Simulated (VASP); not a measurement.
# GaSb3 (Fm-3m) in VASP: further runs

The runs below take GaSb3 through single point, with PBE+D4.

Program: VASP 6.6.1. These are calculated values, not measurements. Logs are shortened: lines on timing, memory, paths and dates and some standing lists are left out, and cuts for length are marked.

## Step 1: The cell of the first run

The structure is cubic, space group Fm-3m (No. 225). Conventional cell: a = 7.335 Å, b = 7.335 Å, c = 7.335 Å, α = 90.00°, β = 90.00°, γ = 90.00°. Ga (site symmetry m-3m) has 14 Sb at 3.18 to 3.67 Å within 4.2 Å. Within 4.2 Å of Sb (site symmetry -43m) lie 4 Ga at 3.18 Å and 10 Sb at 3.18 to 3.67 Å. Within 4.2 Å of Sb (site symmetry m-3m) lie 8 Sb at 3.18 Å and 6 Ga at 3.67 Å.

## Step 2: Single point, PBE+D4

Input file INCAR:

```
SYSTEM = GaSb3
PREC = Accurate ; ENCUT = 500
EDIFF = 1E-6 ; ISMEAR = -1
SIGMA = 0.1 ; LREAL = .False.
LASPH = .True. ; NELM = 120
ALGO = Normal ; ISIF = 2
LWAVE = .False. ; LCHARG = .True.
GGA = PE ; IVDW = 13
LELF = .True. ; LVHAR = .True.
NBANDS = 22 ; GGA_COMPAT = .False.
```

Input file KPOINTS:

```
regular mesh
0
Gamma
  6 6 6
  0 0 0
```

Input file POSCAR:

```
GaSb3
1.0
    0.0000000000      3.6673523587      3.6673523587
    3.6673523587      0.0000000000      3.6673523587
    3.6673523587      3.6673523587      0.0000000000
Ga Sb
1 3
Direct
    0.0000000000      0.0000000000      0.0000000000
    0.2500000000      0.2500000000      0.2500000000
    0.7500000000      0.7500000000      0.7500000000
    0.5000000000      0.5000000000      0.5000000000
```

Potentials or basis: VASP PAW PBE potentials, release 64 (Ga_d, Sb).

Started as:

```console
> cat potpaw_PBE.64/Ga_d/POTCAR potpaw_PBE.64/Sb/POTCAR > POTCAR
> mpirun -np 1 vasp_std > vasp.out
```

OUTCAR:

```text
SYSTEM = GaSb3
   PREC = Accurate
   ENCUT = 500
   EDIFF = 1E-6
   ISMEAR = -1
   LREAL = .False.
   LASPH = .True.
   NELM = 120
   ISIF = 2
   GGA = PE
   IVDW = 13

 ion  position               nearest neighbor table
   1  0.000  0.000  0.000-   3 3.18   3 3.18   3 3.18   2 3.18   2 3.18   2 3.18   3 3.18   2 3.18

   2  0.250  0.250  0.250-   1 3.18   1 3.18   1 3.18   4 3.18   4 3.18   4 3.18   4 3.18   1 3.18
                             3 3.67   3 3.67   3 3.67   3 3.67   3 3.67   3 3.67
   3  0.750  0.750  0.750-   4 3.18   4 3.18   4 3.18   1 3.18   1 3.18   1 3.18   4 3.18   1 3.18
                             2 3.67   2 3.67   2 3.67   2 3.67   2 3.67   2 3.67
   4  0.500  0.500  0.500-   2 3.18   2 3.18   2 3.18   3 3.18   3 3.18   3 3.18   3 3.18   2 3.18

  LATTYP: Found a face centered cubic cell.
 ALAT       =     7.3347047174

  Lattice vectors:

 A1 = (   0.0000000000,   3.6673523587,   3.6673523587)
 A2 = (   3.6673523587,   0.0000000000,   3.6673523587)
 A3 = (   3.6673523587,   3.6673523587,   0.0000000000)

Analysis of symmetry for initial positions (statically):
=====================================================================
 Subroutine PRICEL returns:
 Original cell was already a primitive cell.

 Routine SETGRP: Setting up the symmetry group for a
 face centered cubic supercell.

 Subroutine GETGRP returns: Found 48 space group operations
 (whereof 48 operations were pure point group operations)
 out of a pool of 48 trial point group operations.

The static configuration has the point symmetry O_h .

Analysis of symmetry for dynamics (positions and initial velocities):
=====================================================================
 Subroutine PRICEL returns:
 Original cell was already a primitive cell.

 Routine SETGRP: Setting up the symmetry group for a
 face centered cubic supercell.

 Subroutine GETGRP returns: Found 48 space group operations
 (whereof 48 operations were pure point group operations)
 out of a pool of 48 trial point group operations.

The dynamic configuration has the point symmetry O_h .

 Subroutine INISYM returns: Found 48 space group operations
 (whereof 48 operations are pure point group operations),
 and found     1 'primitive' translations

----------------------------------------------------------------------------------------

                                     Primitive cell

  volume of cell :      98.6479

  direct lattice vectors                    reciprocal lattice vectors
     0.000000000  3.667352359  3.667352359    -0.136338140  0.136338140  0.136338140
     3.667352359  0.000000000  3.667352359     0.136338140 -0.136338140  0.136338140
     3.667352359  3.667352359  0.000000000     0.136338140  0.136338140 -0.136338140

  length of vectors
     5.186419444  5.186419444  5.186419444     0.236144586  0.236144586  0.236144586

  position of ions in fractional coordinates (direct lattice)
     0.000000000  0.000000000  0.000000000
     0.250000000  0.250000000  0.250000000
     0.750000000  0.750000000  0.750000000
     0.500000000  0.500000000  0.500000000

  ion indices of the primitive-cell ions
   primitive index   ion index
                 1           1
                 2           2
                 3           3
                 4           4

----------------------------------------------------------------------------------------

 KPOINTS: regular mesh

Automatic generation of k-mesh.
 Grid dimensions read from file:
 generate k-points for:    6    6    6

 Generating k-lattice:

  Cartesian coordinates                     Fractional coordinates (reciprocal lattice)
    -0.022723023  0.022723023  0.022723023     0.166666667  0.000000000  0.000000000
     0.022723023 -0.022723023  0.022723023     0.000000000  0.166666667  0.000000000
     0.022723023  0.022723023 -0.022723023     0.000000000  0.000000000  0.166666667

  Length of vectors
     0.039357431  0.039357431  0.039357431

  Shift w.r.t. Gamma in fractional coordinates (k-lattice)
     0.000000000  0.000000000  0.000000000

 Subroutine IBZKPT returns following result:
 ===========================================

 Found     16 irreducible k-points:

 Following reciprocal coordinates:
            Coordinates               Weight
  0.000000  0.000000  0.000000      1.000000
  0.166667  0.000000  0.000000      8.000000
  0.333333  0.000000  0.000000      8.000000
  0.500000  0.000000  0.000000      4.000000
  0.166667  0.166667  0.000000      6.000000
  0.333333  0.166667  0.000000     24.000000
[... 8 lines left out ...]
 -0.333333  0.333333  0.166667     24.000000
 -0.333333  0.500000  0.166667     12.000000
   k-points           NKPTS =     16   k-points in BZ     NKDIM =     16   number of bands    NBANDS=     22
   number of dos      NEDOS =    301   number of ions     NIONS =      4
   total plane-waves  NPLWV =  64000
   dimension x,y,z NGX =    40 NGY =   40 NGZ =   40
   dimension x,y,z NGXF=    80 NGYF=   80 NGZF=   80
   ions per type =               1   3
   NGX,Y,Z   is equivalent  to a cutoff of  12.82, 12.82, 12.82 a.u.
   NGXF,Y,Z  is equivalent  to a cutoff of  25.64, 25.64, 25.64 a.u.
 SYSTEM =  GaSb3
   PREC   = accura    normal or accurate (medium, high low for compatibility)
   ISTART =      0    job   : 0-new  1-cont  2-samecut
   ICHARG =      2    charge: 1-file 2-atom 10-const
   ISPIN  =      1    spin polarized calculation?
   LNONCOLLINEAR =      F non collinear calculations
   LSORBIT =      F    spin-orbit coupling
   LASPH  =      T    aspherical Exc in radial PAW
   ENCUT  =  500.0 eV  36.75 Ry    6.06 a.u.   9.46  9.46  9.46*2*pi/ulx,y,z
   NELM   =    120;   NELMIN=  2; NELMDL= -5     # of ELM steps
   EDIFF  = 0.1E-05   stopping-criterion for ELM
   LREAL  =      F    real-space projection
   EDIFFG = 0.1E-04   stopping-criterion for IOM
   NSW    =      0    number of steps for IOM
   IBRION =     -1    ionic relax: 0-MD 1-quasi-New 2-CG
   NFREE  =      0    steps in history (QN), initial steepest desc. (CG)
   ISIF   =      2    stress and relaxation
   ISYM   =      2    0-nonsym 1-usesym 2-fastsym
   POTIM  = 0.5000    time-step for ionic-motion
   TEBEG  =    0.0;   TEEND  =   0.0 temperature during run
   PSTRESS=    0.0 pullay stress
   NELECT =      28.0000    total number of electrons
   NUPDOWN=      -1.0000    fix difference up-down
   EMIN   =  10.00;   EMAX   =-10.00  energy-range for DOS
   EFERMI =   0.00;   METHOD = LEGACY
   ISMEAR =    -1;   SIGMA  =   0.10  broadening in eV -4-tet -1-fermi 0-gaus
   EFERMI_NEDOS =   21; number of points for ismear=-14 and -15
   IALGO  =     38    algorithm
   IMIX   =      4    mixing-type and parameters
     AMIX     =   0.40;   BMIX     =  1.00
     AMIX_MAG =   1.60;   BMIX_MAG =  1.00
  volume/ion in A,a.u.               =      24.66       166.43
  Fermi-wavevector in a.u.,A,eV,Ry     =   1.075883  2.033123 15.749061  1.157523
  Thomas-Fermi vector in A             =   2.211751
   LORBIT       =      0    0 simple, 1 ext, 2 COOP (PROOUT), +10 PAW based schemes
   GGA     = PE    functional components
   LHFCALC =     F    Hartree Fock is set to
   AEXX    =    0.0000 exact exchange contribution
   IVDW    =    13    specifies the selected vdW correction
   LEPSILON=     F    determine dielectric tensor
   LRPA    =     F    only Hartree local field effects (RPA)
 non-spin polarized calculation
  energy-cutoff  :      500.00
  volume of cell :       98.65
 maximum number of plane-waves:      2541
 NGX is ok and might be reduce to    40

 number of electron      28.0000000 magnetization

 Free energy of the ion-electron system (eV)
  ---------------------------------------------------
  ext. energy  EPLUGINS =         0.00000000
  ---------------------------------------------------
  free energy    TOTEN  =       -14.47819378 eV

  energy without entropy =      -14.36767244  energy(sigma->0) =      -14.42293311

 E-fermi :   8.2071     XC(G=0): -10.4200

 val. band max:        8.1597433927   @ k =   0.5000   0.0000   0.0000
 cond. band min:       8.2455148921   @ k =   0.3333   0.1667   0.0000
 fundamental gap:      0.0857714994
 Fermi energy:         8.2071186333

 k-point     1 :       0.0000    0.0000    0.0000
  band No.  band energies     occupation
      1      -6.8031      2.00000
      2      -6.8031      2.00000
      3      -6.8031      2.00000
      4      -6.7883      2.00000
      5      -6.7883      2.00000
      6      -4.7374      2.00000
[... 14 lines left out ...]
     21      15.2402      0.00000
     22      15.2402      0.00000

 k-point     2 :       0.1667    0.0000    0.0000
  band No.  band energies     occupation
      1      -6.8047      2.00000
      2      -6.8024      2.00000
      3      -6.8024      2.00000
      4      -6.7885      2.00000
      5      -6.7885      2.00000
      6      -4.5131      2.00000
[... 14 lines left out ...]
     21      13.5111      0.00000
     22      14.6600      0.00000

 k-point     3 :       0.3333    0.0000    0.0000
  band No.  band energies     occupation
      1      -6.8081      2.00000
      2      -6.8012      2.00000
      3      -6.8012      2.00000
      4      -6.7888      2.00000
      5      -6.7888      2.00000
      6      -3.8577      2.00000
[... 14 lines left out ...]
     21      12.8448      0.00000
     22      14.4345      0.00000
[... 276 lines left out ...]
 k-point    15 :      -0.3333    0.3333    0.1667
  band No.  band energies     occupation
      1      -6.8069      2.00000
      2      -6.8047      2.00000
      3      -6.7984      2.00000
      4      -6.7918      2.00000
      5      -6.7886      2.00000
      6      -2.5149      2.00000
[... 14 lines left out ...]
     21      13.1987      0.00000
     22      16.0709      0.00000

 k-point    16 :      -0.3333    0.5000    0.1667
  band No.  band energies     occupation
      1      -6.8100      2.00000
      2      -6.8019      2.00000
      3      -6.7976      2.00000
      4      -6.7932      2.00000
      5      -6.7880      2.00000
      6      -1.9938      2.00000
[... 14 lines left out ...]
     21      12.5373      0.00000
     22      15.2931      0.00000

------------------------ aborting loop because EDIFF is reached ----------------------------------------

  DFT-D4 for vdW energy calculation

  Edisp (eV):   -2.17223

  FORCE on cell =-STRESS in cart. coord.  units (eV):
  Direction    XX          YY          ZZ          XY          YZ          ZX
  --------------------------------------------------------------------------------------
  -------------------------------------------------------------------------------------
  Total      -0.65650    -0.65650    -0.65650     0.00000    -0.00000     0.00000
  in kB     -10.66253   -10.66253   -10.66253     0.00000    -0.00000     0.00000
  external pressure =      -10.66 kB  Pullay stress =        0.00 kB

 VOLUME and BASIS-vectors are now :
 -----------------------------------------------------------------------------
  energy-cutoff  :      500.00
  volume of cell :       98.65
      direct lattice vectors                 reciprocal lattice vectors
     0.000000000  3.667352359  3.667352359    -0.136338140  0.136338140  0.136338140
     3.667352359  0.000000000  3.667352359     0.136338140 -0.136338140  0.136338140
     3.667352359  3.667352359  0.000000000     0.136338140  0.136338140 -0.136338140

 POSITION                                       TOTAL-FORCE (eV/Angst)
 -----------------------------------------------------------------------------------
      0.00000      0.00000      0.00000         0.000000     -0.000000     -0.000000
      1.83368      1.83368      1.83368         0.000000      0.000000      0.000000
      5.50103      5.50103      5.50103        -0.000000      0.000000     -0.000000
      3.66735      3.66735      3.66735         0.000000     -0.000000     -0.000000
 -----------------------------------------------------------------------------------
    total drift:                               -0.000000      0.000000      0.000000

  FREE ENERGIE OF THE ION-ELECTRON SYSTEM (eV)
  ---------------------------------------------------
  free  energy   TOTEN  =       -16.6504249112 eV

  energy  without entropy=      -16.5399035687  energy(sigma->0) =      -16.59516424
```

It took 45 s on 1 thread of Intel Xeon 8481C, shared host; peak memory 0.24 GiB.

What came out:

```
Free energy                : -16.6504 eV
Pressure                   : -1.1 GPa
Band gap on the k mesh     : zero (bands 14 and 15 overlap by 3.88 eV)
Dispersion energy per atom : -0.543 eV
```

Caveat: spin-orbit coupling is left out, which moves the levels of the heavy elements.

## Step 3: Single point, PBE+D4

This run uses another cell than the first one, of 25.44 Å³/atom.

Input file INCAR:

```
ALGO     = Normal         # electronic algorithm
EDIFF    = 1E-6           # SCF threshold, eV
ENCUT    = 500            # plane-wave cutoff, eV
GGA      = PE             # functional
GGA_COMPAT= F            
ISIF     = 2              # what is computed and relaxed
ISMEAR   = -1             # smearing method
IVDW     = 13             # dispersion correction
LASPH    = T              # aspherical terms in the spheres
LCHARG   = F              # write CHGCAR
LREAL    = F              # projectors in reciprocal space
LWAVE    = F              # write WAVECAR
NBANDS   = 22             # bands
NELM     = 120            # most SCF steps
PREC     = Accurate       # precision mode
SIGMA    = 0.1            # smearing width, eV
```

Input file KPOINTS:

```
k-points
0
Gamma
  6 6 6
```

Input file POSCAR:

```
GaSb3
1.0
    0.0000000000      3.7055566952      3.7055566952
    3.7055566952      0.0000000000      3.7055566952
    3.7055566952      3.7055566952      0.0000000000
Ga Sb
1 3
Direct
    0.0000000000      0.0000000000      0.0000000000
    0.2500000000      0.2500000000      0.2500000000
    0.7500000000      0.7500000000      0.7500000000
    0.5000000000      0.5000000000      0.5000000000
```

Potentials or basis: VASP PAW PBE potentials, release 64 (Ga_d, Sb).

Started as:

```console
> cat potpaw_PBE.64/Ga_d/POTCAR potpaw_PBE.64/Sb/POTCAR > POTCAR
> mpirun -np 1 vasp_std > vasp.out
```

Run time: 29 s. Hardware: 1 thread of Intel Xeon (Emerald Rapids), shared host; peak memory 0.24 GiB.

Results (log left out):

| Item | Value |
| --- | --- |
| Free energy | -16.6142 eV |
| Pressure | -2.6 GPa |
| Band gap on the k mesh | zero (bands 14 and 15 overlap by 3.74 eV) |
| Dispersion energy per atom | -0.528 eV |

Levels at points of the mesh, in eV from the Fermi level:
```
           k point  band 11  band 12  band 13  band 14  band 15  band 16  band 17  band 18
(0.00, 0.00, 0.00)    -2.73    -2.73    -2.56    -2.56    -2.56    -0.84    -0.84    -0.84
(0.50, 0.00, 0.00)    -3.73    -2.78    -2.78    -0.46    -0.11     1.98     1.98     2.87
(0.50, 0.50, 0.00)    -5.38     0.57     0.91     0.97     0.97     1.80     1.80     1.99
```

Caveat: spin-orbit coupling is left out, which moves the levels of the heavy elements.

## Step 4: Single point, PBE+D4

This run uses another cell than the first one, of 27.78 Å³/atom.

Input file INCAR:

```
SYSTEM = GaSb3
PREC     = Accurate       ! precision mode
ENCUT    = 500            ! plane-wave cutoff, eV
EDIFF    = 1E-6           ! SCF threshold, eV
ISMEAR   = -1             ! smearing method
SIGMA    = 0.1            ! smearing width, eV
LREAL    = .False.        ! projectors in reciprocal space
LASPH    = .True.         ! aspherical terms in the spheres
NELM     = 120            ! most SCF steps
ALGO     = Normal         ! electronic algorithm
ISIF     = 2              ! what is computed and relaxed
LWAVE    = .False.        ! write WAVECAR
LCHARG   = .False.        ! write CHGCAR
GGA      = PE             ! functional
IVDW     = 13             ! dispersion correction
NBANDS   = 22             ! bands
GGA_COMPAT= .False.
```

Input file KPOINTS:

```
Automatic mesh
0
Gamma
  6 6 6
  0 0 0
```

Input file POSCAR:

```
GaSb3
1.0
    0.0000000000      3.8156865956      3.8156865956
    3.8156865956      0.0000000000      3.8156865956
    3.8156865956      3.8156865956      0.0000000000
Ga Sb
1 3
Direct
    0.0000000000      0.0000000000      0.0000000000
    0.2500000000      0.2500000000      0.2500000000
    0.7500000000      0.7500000000      0.7500000000
    0.5000000000      0.5000000000      0.5000000000
```

Started as:

```console
> cat potpaw_PBE.64/Ga_d/POTCAR potpaw_PBE.64/Sb/POTCAR > POTCAR
> mpirun -np 1 vasp_std > vasp.out
```

Run time: 44 s. Hardware: 1 thread of Intel Xeon 8481C, shared host; peak memory 0.25 GiB.

It converged, with:

- Free energy: -16.3543 eV
- Pressure: -6.0 GPa
- Band gap on the k mesh: zero (bands 14 and 15 overlap by 3.35 eV)
- Dispersion energy per atom: -0.487 eV

Levels at points of the mesh, in eV from the Fermi level:
| k point | band 12 | band 13 | band 14 | band 15 | band 16 | band 17 |
| --- | --- | --- | --- | --- | --- | --- |
| (0.00, 0.00, 0.00) | -2.43 | -2.29 | -2.29 | -2.29 | -0.65 | -0.65 |
| (0.50, 0.00, 0.00) | -2.45 | -2.45 | -0.60 | -0.25 | 1.88 | 1.88 |
| (0.50, 0.50, 0.00) | 0.31 | 0.59 | 0.89 | 0.89 | 1.71 | 1.71 |

Caveat: the cell stands under tension; spin-orbit coupling is left out, which moves the levels of the heavy elements.

## Step 5: The runs side by side

```tsv
cell	gap on the mesh (eV)	pressure (GPa)
a = 5.186 Å, angles 60.0°, 4 atoms	none	-1.1
a = 5.240 Å, angles 60.0°, 4 atoms	none	-2.6
a = 5.396 Å, angles 60.0°, 4 atoms	none	-6.0
```

Alike in all rows: task single point; level PBE+D4; potentials or basis VASP PAW PBE potentials, release 64 (Ga_d, Sb); no spin polarisation; k mesh 6 × 6 × 6; cutoff (eV) 500; smearing fermi-dirac 0.1 eV.

Caveats: spin-orbit coupling is left out, which moves the levels of the heavy elements; the cell stands under tension (at least some runs).

Absolute energies hang on the potentials; compare differences alone.

The gap in the log of VASP goes by the Fermi energy; the results here count the filled bands.